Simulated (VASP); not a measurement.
# Ta3H: single point with LDA

System: Ta3H, a slab with vacuum.

```
CELL_PARAMETERS angstrom
4.60022 0.00000 0.00000
-2.30011 3.98391 0.00000
0.00000 0.00000 22.40177
ATOMIC_POSITIONS crystal
Ta 0.66667 0.33333 0.17856
Ta 0.33333 0.66667 0.22047
Ta 0.00000 0.00000 0.26239
Ta 0.66667 0.33333 0.30168
Ta 0.33333 0.66667 0.33854
Ta 0.00000 0.00000 0.37505
H 0.09041 0.66667 0.45228
H 0.57626 0.66667 0.45228
```

| Property | Result |
| --- | --- |
| Program | VASP 6.6.1 |
| Task | single point |
| Functional | LDA |
| Potentials or basis | VASP PAW LDA potentials, release 64 (Ta_pv, H) |
| Cutoff | 520 eV |
| k mesh | 6 × 6 × 1 |
| Occupations | gaussian, width 0.1 eV |
| Spin | no spin polarisation |
| Dipole correction | yes |
| Further INCAR settings | ALGO = Normal; EDIFF = 1e-07; NBANDS = 44 |

| Item | Value |
| --- | --- |
| Largest force | 2.908 eV/Å |
| Band gap on the k mesh | zero (bands 34 and 35 overlap by 0.17 eV) |

Forces in eV/Å, atoms in the order of the input:
```
Ta   0.000  0.046  2.020
Ta   0.000  0.148 -0.645
Ta   0.000 -0.012 -2.482
Ta   0.000 -0.081 -0.365
Ta   0.000  0.279  2.175
Ta   0.000 -1.346  2.578
H   -0.252  0.482 -1.640
H    0.252  0.482 -1.640
```

Levels at points of the mesh, in eV from the Fermi level:
```
           k point  band 32  band 33  band 34  band 35  band 36  band 37
(0.00, 0.00, 0.00)    -0.84    -0.44    -0.32     0.11     0.22     0.27
(0.50, 0.00, 0.00)    -0.83    -0.58    -0.26     0.05     0.64     0.75
(0.00, 0.50, 0.00)    -0.86    -0.40    -0.03     0.32     0.35     0.86
```

It took 7.1 min on 1 thread of Intel(R) Xeon(R) 6975P-C (Granite Rapids), with other jobs on the host, peak memory 0.47 GiB.

Caveat: spin-orbit coupling is left out, which moves the levels of the heavy elements.
